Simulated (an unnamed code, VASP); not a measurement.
NbP in VASP and in the unnamed code

```
Nb P
1.0
    -1.70192    1.70192    5.84444
     1.70192   -1.70192    5.84444
     1.70192    1.70192   -5.84444
Nb P
2 2
Direct
  0.74982 0.74982 0.00000
  0.49982 0.99982 0.50000
  0.33281 0.33281 0.00000
  0.08281 0.58281 0.50000
```

Alike in both runs: task single point; functional r2SCAN; k mesh 8 × 8 × 8; occupations fermi-dirac, width 0.02 eV; no spin polarisation.

```csv
,VASP,unnamed code
version,VASP 6.6.1,unnamed code
potentials or method,"VASP PAW PBE potentials, release 64 (Nb_sv, P)","plane waves, PAW"
plane-wave cutoff (eV),520,500
valence electrons in the cell,36,36
```

```csv
,VASP,unnamed code,unnamed code less VASP
pressure (GPa),-10.4,-10.1,+0.34
"traceless stress, the component that is largest in VASP (GPa)",1.05,1.01,-0.040
rms of the force components (eV/Å),0.005,0.005,-0.0004
```

VASP's potentials were made for PBE, not for r2SCAN. Atom by atom the forces differ by 0.000 eV/Å (rms over components).

Run times:

|  | VASP | unnamed code |
| --- | --- | --- |
| wall time | not given | 4.5 s |
| run on | 1 core | 2 threads |
| processor | Intel Xeon 6975P-C (Granite Rapids) | Intel Xeon 6975P-C (Granite Rapids) |
| launch command | `mpirun -np 1 vasp_std > vasp.out` | `dft run input.yaml --threads 2 --pin off --max-ram 3686MiB --backend cpu --events-out ev --progress --plain --runs-dir out` |

Each run was timed once on a shared host, so it is rough. A run may also have computed things that aren't shown. The unnamed code was a development build. These times show the scale of the cost.
